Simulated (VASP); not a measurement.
# SiW12 in VASP: single point with PBE+D3(BJ)

Aim: the single point of SiW12 with PBE+D3(BJ).

All numbers are computed with VASP 6.6.1; they aren't measurements. Logs are shortened: lines on timing, memory, paths and dates and some standing lists are left out, and cuts for length are marked.

## 1. The cell of the first run

The cell holds a slab with vacuum, 13 atoms: a = 5.664 Å, b = 5.664 Å, c = 21.150 Å, α = 90.00°, β = 90.00°, γ = 90.00°.

## 2. Single point, PBE+D3(BJ)

The input, INCAR:

```
SYSTEM = SiW12
PREC = Accurate ; ENCUT = 520
EDIFF = 1E-6 ; ISMEAR = 0
SIGMA = 0.1 ; LREAL = .False.
LASPH = .True. ; NELM = 60
ALGO = Fast ; ISIF = 2
LWAVE = .False. ; LCHARG = .True.
LDIPOL = .True. ; IDIPOL = 3
DIPOL = 0.5 0.5 0.301 ; GGA = PE
IVDW = 12 ; LELF = .True.
LVHAR = .True. ; LVACPOTAV = .True.
NBANDS = 98
```

The input, KPOINTS:

```
regular mesh
0
Gamma
  5 5 1
  0 0 0
```

The input, POSCAR:

```
SiW12
1.0
    5.6644156868      0.0000000000      0.0000000000
    0.0000000000      5.6644156868      0.0000000000
    0.0000000000      0.0000000000     21.1500668291
W Si
12 1
Direct
    0.2500000000      0.2500000000      0.1891246979
    0.2500000000      0.7500000000      0.1891246979
    0.7500000000      0.2500000000      0.1891246979
    0.7500000000      0.7500000000      0.1891246979
    0.0000000000      0.0000000000      0.2848852803
    0.0000000000      0.5000000000      0.2848852803
    0.5000000000      0.0000000000      0.2848852803
    0.5000000000      0.5000000000      0.2848852803
    0.2500000000      0.2500000000      0.3806166143
    0.2500000000      0.7500000000      0.3806166143
    0.7500000000      0.2500000000      0.3806166143
    0.7500000000      0.7500000000      0.3806166143
    0.3333333333      0.4166666667      0.4988195505
```

Potentials or basis: VASP PAW PBE potentials, release 64 (W_sv, Si).

Run with:

```console
cat potpaw_PBE.64/W_sv/POTCAR potpaw_PBE.64/Si/POTCAR > POTCAR
mpirun -np 1 vasp_std > vasp.out
```

OUTCAR:

```text
SYSTEM = SiW12
   PREC = Accurate
   ENCUT = 520
   EDIFF = 1E-6
   ISMEAR = 0
   LREAL = .False.
   LASPH = .True.
   NELM = 60
   ISIF = 2
   GGA = PE
   IVDW = 12
 IVDW          = 12

 ion  position               nearest neighbor table
   1  0.250  0.250  0.189-   2 2.83   3 2.83   2 2.83   3 2.83   7 2.85   8 2.85   5 2.85   6 2.85

   2  0.250  0.750  0.189-   1 2.83   4 2.83   1 2.83   4 2.83   7 2.85   8 2.85   5 2.85   6 2.85

   3  0.750  0.250  0.189-   1 2.83   4 2.83   4 2.83   1 2.83   7 2.85   8 2.85   5 2.85   6 2.85
[... 4 lines left out ...]
                             1 2.85   2 2.85   3 2.85   4 2.85
   6  0.000  0.500  0.285-   5 2.83   8 2.83   5 2.83   8 2.83  11 2.85  12 2.85   9 2.85  10 2.85
                             1 2.85   2 2.85   3 2.85   4 2.85
   7  0.500  0.000  0.285-   5 2.83   8 2.83   8 2.83   5 2.83  11 2.85  12 2.85   9 2.85  10 2.85
                             1 2.85   2 2.85   3 2.85   4 2.85
   8  0.500  0.500  0.285-   6 2.83   7 2.83   7 2.83   6 2.83  11 2.85  12 2.85   9 2.85  10 2.85
                             1 2.85   2 2.85   3 2.85   4 2.85
   9  0.250  0.250  0.381-  13 2.71  11 2.83  10 2.83  10 2.83  11 2.83   6 2.85   7 2.85   8 2.85
                             5 2.85
  10  0.250  0.750  0.381-   9 2.83  12 2.83   9 2.83  12 2.83   5 2.85   6 2.85   7 2.85   8 2.85
                            13 3.17
  11  0.750  0.250  0.381-   9 2.83  12 2.83  12 2.83   9 2.83   5 2.85   6 2.85   7 2.85   8 2.85

  12  0.750  0.750  0.381-  10 2.83  11 2.83  11 2.83  10 2.83   5 2.85   6 2.85   7 2.85   8 2.85

  13  0.333  0.417  0.499-   9 2.71  10 3.17

  LATTYP: Found a simple tetragonal cell.
 ALAT       =     5.6644156868
 C/A-ratio  =     3.7338479375

  Lattice vectors:

 A1 = (   5.6644156868,   0.0000000000,   0.0000000000)
 A2 = (   0.0000000000,   5.6644156868,   0.0000000000)
 A3 = (   0.0000000000,   0.0000000000,  21.1500668291)

Analysis of symmetry for initial positions (statically):
=====================================================================
 Subroutine PRICEL returns:
 Original cell was already a primitive cell.

 Routine SETGRP: Setting up the symmetry group for a
 simple tetragonal supercell.

 Subroutine GETGRP returns: Found  1 space group operations
 (whereof  1 operations were pure point group operations)
 out of a pool of 16 trial point group operations.

The static configuration has the point symmetry C_1 .

Analysis of symmetry for dynamics (positions and initial velocities):
=====================================================================
[... 141 lines left out ...]
  volume/ion in A,a.u.               =      52.20       352.27
  Fermi-wavevector in a.u.,A,eV,Ry     =   1.036041  1.957834 14.604238  1.073381
  Thomas-Fermi vector in A             =   2.170413
   LORBIT       =      0    0 simple, 1 ext, 2 COOP (PROOUT), +10 PAW based schemes
   GGA     = PE    functional components
   LHFCALC =     F    Hartree Fock is set to
   AEXX    =    0.0000 exact exchange contribution
   IVDW    =    12    specifies the selected vdW correction
   LEPSILON=     F    determine dielectric tensor
   LRPA    =     F    only Hartree local field effects (RPA)
 non-spin polarized calculation
 RMM-DIIS sequential band-by-band and
 Gauss-broadening in eV      SIGMA  =   0.10
  energy-cutoff  :      520.00
  volume of cell :      678.61
 maximum number of plane-waves:     18347
 NGX is ok and might be reduce to    42

 dipolmoment           0.000000      0.000000     -0.827124 electrons x Angstroem

 number of electron     171.9999987 magnetization

 dipolmoment           0.000000      0.000000      0.035985 electrons x Angstroem

 Free energy of the ion-electron system (eV)
  ---------------------------------------------------
  ext. energy  EPLUGINS =         0.00000000
  ---------------------------------------------------
  free energy    TOTEN  =      -141.40366212 eV

  energy without entropy =     -141.28865389  energy(sigma->0) =     -141.34615800

 E-fermi :   0.1587     XC(G=0):  -5.3588

 val. band max:        0.1535078273   @ k =  -0.2000   0.4000   0.0000
 cond. band min:       0.1622262523   @ k =   0.2000   0.4000   0.0000
 fundamental gap:      0.0087184250
 Fermi energy:         0.1587174504

 k-point     1 :       0.0000    0.0000    0.0000
  band No.  band energies     occupation
      1     -73.7799      2.00000
      2     -73.7398      2.00000
      3     -73.7252      2.00000
      4     -73.7088      2.00000
      5     -73.6729      2.00000
      6     -73.6695      2.00000
[... 1302 lines left out ...]
     97       1.4333      0.00000
     98       1.5177      0.00000

------------------------ aborting loop because EDIFF is reached ----------------------------------------

 Edisp (eV)   -5.20245

 E8    (eV) :    -2.7553

  FORCE on cell =-STRESS in cart. coord.  units (eV):
  Direction    XX          YY          ZZ          XY          YZ          ZX
  --------------------------------------------------------------------------------------
  -------------------------------------------------------------------------------------
  Total     -35.97633   -35.29641    -5.43052    -0.12659    -0.02508    -0.18826
  in kB     -84.93868   -83.33341   -12.82124    -0.29889    -0.05921    -0.44447
  external pressure =      -60.36 kB  Pullay stress =        0.00 kB

 VOLUME and BASIS-vectors are now :
 -----------------------------------------------------------------------------
  energy-cutoff  :      520.00
  volume of cell :      678.61
      direct lattice vectors                 reciprocal lattice vectors
     5.664415687  0.000000000  0.000000000     0.176540716  0.000000000  0.000000000
     0.000000000  5.664415687  0.000000000     0.000000000  0.176540716  0.000000000
     0.000000000  0.000000000 21.150066829     0.000000000  0.000000000  0.047281174

 POSITION                                       TOTAL-FORCE (eV/Angst)
 -----------------------------------------------------------------------------------
      1.41610      1.41610      4.00000        -0.013271     -0.084038      0.209339
      1.41610      4.24831      4.00000         0.027095      0.087747      0.065064
      4.24831      1.41610      4.00000         0.030093      0.053136      0.001949
      4.24831      4.24831      4.00000         0.002908     -0.028257      0.013687
      0.00000      0.00000      6.02534        -0.028476     -0.056712     -0.355321
      0.00000      2.83221      6.02534        -0.319603      0.180209     -0.289730
      2.83221      0.00000      6.02534         0.232381     -0.181011     -0.328119
      2.83221      2.83221      6.02534         0.124699      0.080489     -0.235759
      1.41610      1.41610      8.05007         0.121379      0.221544      1.746868
      1.41610      4.24831      8.05007         0.060382     -0.263602      0.915804
      4.24831      1.41610      8.05007        -0.130394      0.104354      0.508458
      4.24831      4.24831      8.05007        -0.114993     -0.168591      0.349144
      1.88814      2.36017     10.55007         0.007799      0.054732     -2.601385
 -----------------------------------------------------------------------------------
    total drift:                                0.000006     -0.000169     -0.001316

  FREE ENERGIE OF THE ION-ELECTRON SYSTEM (eV)
  ---------------------------------------------------
  free  energy   TOTEN  =      -146.6061159754 eV

  energy  without entropy=     -146.4911077520  energy(sigma->0) =     -146.54861186

 vacuum level on the upper side and lower side of the slab         5.018         4.816
```

OSZICAR:

```text
N       E                     dE             d eps       ncg     rms          rms(c)
DAV:   1     0.205877130920E+04    0.20588E+04   -0.10544E+05  3252   0.162E+03
DAV:   2    -0.507918747449E+02   -0.21096E+04   -0.20816E+04  2878   0.495E+02
DAV:   3    -0.145660498263E+03   -0.94869E+02   -0.90661E+02  3126   0.101E+02
[... 23 lines left out ...]
RMM:  27    -0.141403642670E+03   -0.18007E-04   -0.24012E-05  2079   0.310E-03    0.134E-03
RMM:  28    -0.141403653211E+03   -0.10541E-04   -0.13899E-05  1545   0.241E-03    0.692E-04
RMM:  29    -0.141403656789E+03   -0.35781E-05   -0.87713E-06  1387   0.191E-03    0.465E-04
RMM:  30    -0.141403659909E+03   -0.31198E-05   -0.52484E-06  1404   0.166E-03    0.199E-04
RMM:  31    -0.141403661345E+03   -0.14363E-05   -0.31720E-06  1060   0.134E-03    0.178E-04
RMM:  32    -0.141403662116E+03   -0.77123E-06   -0.30856E-06   991   0.118E-03
   1 F= -.14660612E+03 E0= -.14654861E+03  d E =-.115008E+00
```

Run time: 61 min. Hardware: 1 thread of AMD EPYC 9755, shared host; peak memory 0.91 GiB.

What came out:

| Property | Result |
| --- | --- |
| Free energy | -146.6061 eV |
| Largest force | 2.602 eV/Å |
| Band gap on the k mesh | zero (bands 86 and 87 overlap by 0.32 eV) |
| Dispersion energy per atom | -0.400 eV |

Forces in eV/Å, atoms in the order of the input:
```
W   -0.013 -0.084  0.209
W    0.027  0.088  0.065
W    0.030  0.053  0.002
W    0.003 -0.028  0.014
W   -0.028 -0.057 -0.355
W   -0.320  0.180 -0.290
W    0.232 -0.181 -0.328
W    0.125  0.080 -0.236
W    0.121  0.222  1.747
W    0.060 -0.264  0.916
W   -0.130  0.104  0.508
W   -0.115 -0.169  0.349
Si   0.008  0.055 -2.601
```

Caveat: spin-orbit coupling is left out, which moves the levels of the heavy elements.
